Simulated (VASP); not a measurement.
Here is a VASP 6.6.1 calculation.

The input POSCAR:

```
Si64Au
1.0
   10.8655790000      0.0000000000      0.0000000000
    0.0000000000     10.8655790000      0.0000000000
    0.0000000000      0.0000000000     10.8655790000
Si Au
64 1
Direct
    0.9995000000      0.9965500000      0.9965000000
    0.0007100000      0.9991600000      0.4990300000
    0.0007200000      0.4991100000      0.9991300000
    0.9979700000      0.4972000000      0.4971700000
    0.5015000000      0.0004400000      0.0003700000
    0.5004600000      0.9970600000      0.4978800000
    0.5004500000      0.4979500000      0.9970000000
    0.5177200000      0.5069300000      0.5069800000
    0.1287300000      0.1190000000      0.1189300000
    0.1174400000      0.1222500000      0.6328500000
    0.1174500000      0.6329600000      0.1222000000
    0.1302300000      0.6194100000      0.6193300000
    0.6217200000      0.1279500000      0.1279000000
    0.6305400000      0.1192800000      0.6202100000
    0.6305400000      0.6202800000      0.1191900000
    0.6306700000      0.6343600000      0.6343400000
    0.2518100000      0.2475200000      0.9964300000
    0.2414800000      0.2341900000      0.5014800000
    0.2497300000      0.7504000000      0.9989700000
    0.2525700000      0.7516700000      0.4980300000
    0.7476400000      0.2487600000      0.0003800000
    0.7528800000      0.2482200000      0.4975700000
    0.7535000000      0.7484600000      0.9964700000
    0.7513100000      0.7509200000      0.4995000000
    0.3740800000      0.3746000000      0.1208800000
    0.3851200000      0.3712100000      0.6384000000
    0.3770100000      0.8737300000      0.1221700000
    0.3748600000      0.8762100000      0.6250100000
    0.8754000000      0.3732000000      0.1217000000
    0.8738100000      0.3750900000      0.6243700000
    0.8731800000      0.8762000000      0.1241000000
    0.8790900000      0.8723400000      0.6238400000
    0.2518000000      0.9965400000      0.2474700000
    0.2497200000      0.9990400000      0.7503200000
    0.2413000000      0.5013400000      0.2339600000
    0.2525300000      0.4980600000      0.7515700000
    0.7476200000      0.0004000000      0.2486800000
    0.7534800000      0.9965400000      0.7484000000
    0.7528500000      0.4976500000      0.2481700000
    0.7513400000      0.4995500000      0.7508900000
    0.3740700000      0.1209800000      0.3746000000
    0.3770100000      0.1222300000      0.8736100000
    0.3853400000      0.6386000000      0.3713200000
    0.3748400000      0.6250400000      0.8761300000
    0.8753800000      0.1217100000      0.3731000000
    0.8731600000      0.1241400000      0.8761500000
    0.8738100000      0.6244000000      0.3750600000
    0.8791000000      0.6238800000      0.8722900000
    0.9959700000      0.2384300000      0.2384000000
    0.9960100000      0.2524500000      0.7534400000
    0.9960000000      0.7534900000      0.2524300000
    0.0048900000      0.7448000000      0.7447500000
    0.4963200000      0.2533400000      0.2533000000
    0.5091300000      0.2398800000      0.7504100000
    0.5091300000      0.7504900000      0.2397600000
    0.4978100000      0.7537500000      0.7537100000
    0.1091800000      0.3657100000      0.3657600000
    0.1263100000      0.3746700000      0.8755300000
    0.1263300000      0.8755800000      0.3746000000
    0.1253400000      0.8722000000      0.8721500000
    0.6288400000      0.3754400000      0.3754000000
    0.6261100000      0.3735400000      0.8734400000
    0.6261000000      0.8734800000      0.3734600000
    0.6272800000      0.8760700000      0.8760000000
    0.3137600000      0.4362300000      0.4358400000
```

File INCAR.step1:

```
PREC     = Accurate       # precision mode
ENCUT    = 440            # plane-wave cutoff, eV
ISMEAR   = -1             # smearing method
SIGMA    = 0.05           # smearing width, eV
LREAL    = Auto         
LASPH    = True           # aspherical terms in the spheres
NELM     = 120            # most SCF steps
NBANDS   = 172            # bands
NELECT   = 266.0        
ISYM     = 0            
GGA      = PE             # functional
ALGO     = Normal         # electronic algorithm
EDIFF    = 1E-5           # SCF threshold, eV
LWAVE    = True           # write WAVECAR
LCHARG   = False          # write CHGCAR
GGA_COMPAT= False
```

The input INCAR.step2:

```
PREC     = Accurate       # precision mode
ENCUT    = 440            # plane-wave cutoff, eV
EDIFF    = 1E-6           # SCF threshold, eV
ISMEAR   = -1             # smearing method
SIGMA    = 0.05           # smearing width, eV
LREAL    = Auto         
LASPH    = True           # aspherical terms in the spheres
NELM     = 120            # most SCF steps
ALGO     = Normal         # electronic algorithm
ISIF     = 2              # what is computed and relaxed
LWAVE    = False          # write WAVECAR
LCHARG   = False          # write CHGCAR
METAGGA  = R2SCAN         # meta-GGA
LMIXTAU  = True         
NBANDS   = 172            # bands
NELECT   = 266.0        
ISYM     = 0            
ISTART   = 1            
GGA_COMPAT= False
```

Contents of KPOINTS:

```
Automatic mesh
0
Gamma
  1 1 1
  0.25 0.25 0.25
```

Potentials or basis: VASP PAW PBE potentials, release 64 (Si, Au).

Run with:

```bash
$ cat potpaw_PBE.64/Si/POTCAR potpaw_PBE.64/Au/POTCAR > POTCAR
$ cp INCAR.step1 INCAR
$ mpirun -np 1 vasp_std > vasp.out
$ cp INCAR.step2 INCAR
$ mpirun -np 1 vasp_std > vasp.out
```

Task: What does it give for the largest force?

Result: 0.140 eV/Å.

Forces on the atoms (eV/Å):
```
Si   0.058  0.020  0.019
Si   0.006  0.010  0.058
Si   0.006  0.059  0.009
Si   0.015  0.002  0.002
Si   0.040  0.045  0.042
Si   0.044  0.024  0.022
Si   0.044  0.021  0.023
Si  -0.011 -0.036 -0.039
Si  -0.044 -0.022 -0.023
Si   0.020  0.001 -0.049
Si   0.019 -0.049  0.000
Si  -0.034  0.016  0.016
Si  -0.013 -0.049 -0.050
Si  -0.042 -0.007  0.001
Si  -0.042  0.001 -0.006
Si  -0.063 -0.088 -0.087
Si   0.030  0.021  0.024
Si   0.086  0.026  0.074
Si   0.023  0.021  0.021
Si   0.004  0.041  0.037
Si   0.026  0.050  0.008
Si   0.017  0.021  0.034
Si   0.014  0.036  0.047
Si   0.033  0.033  0.041
Si  -0.004 -0.038 -0.039
Si  -0.084 -0.072 -0.024
Si  -0.025 -0.025 -0.018
Si  -0.028 -0.022 -0.021
Si  -0.032 -0.040 -0.029
Si  -0.017 -0.033 -0.025
Si  -0.014 -0.049 -0.035
Si  -0.030 -0.010 -0.051
Si   0.030  0.024  0.023
Si   0.022  0.019  0.022
Si   0.087  0.077  0.029
Si   0.005  0.037  0.040
Si   0.026  0.009  0.051
Si   0.014  0.047  0.034
Si   0.017  0.033  0.023
Si   0.032  0.040  0.032
Si  -0.005 -0.038 -0.038
Si  -0.023 -0.018 -0.022
Si  -0.085 -0.026 -0.074
Si  -0.029 -0.020 -0.022
Si  -0.032 -0.029 -0.038
Si  -0.013 -0.033 -0.047
Si  -0.018 -0.024 -0.034
Si  -0.028 -0.050 -0.010
Si   0.070  0.086  0.086
Si   0.046 -0.006  0.005
Si   0.047  0.004 -0.006
Si   0.018  0.044  0.044
Si   0.041 -0.018 -0.018
Si  -0.018  0.045 -0.001
Si  -0.017 -0.001  0.045
Si   0.045  0.020  0.020
Si   0.007  0.034  0.030
Si  -0.045 -0.020 -0.021
Si  -0.045 -0.020 -0.019
Si  -0.041 -0.039 -0.041
Si  -0.023  0.001 -0.001
Si  -0.010 -0.059 -0.009
Si  -0.010 -0.009 -0.058
Si  -0.062 -0.017 -0.015
Au  -0.005 -0.002  0.005
```

Caveat: the cell carries a net charge on a neutralising background, which shifts energy and pressure; the PAW data sets were made with another functional, which shifts forces and pressure a little.

The r2SCAN single point behind this (65 atoms in its input) took 1.9 h (wall time) on one MPI rank of Intel Xeon 8259CL. The host was shared, so the time is rough.
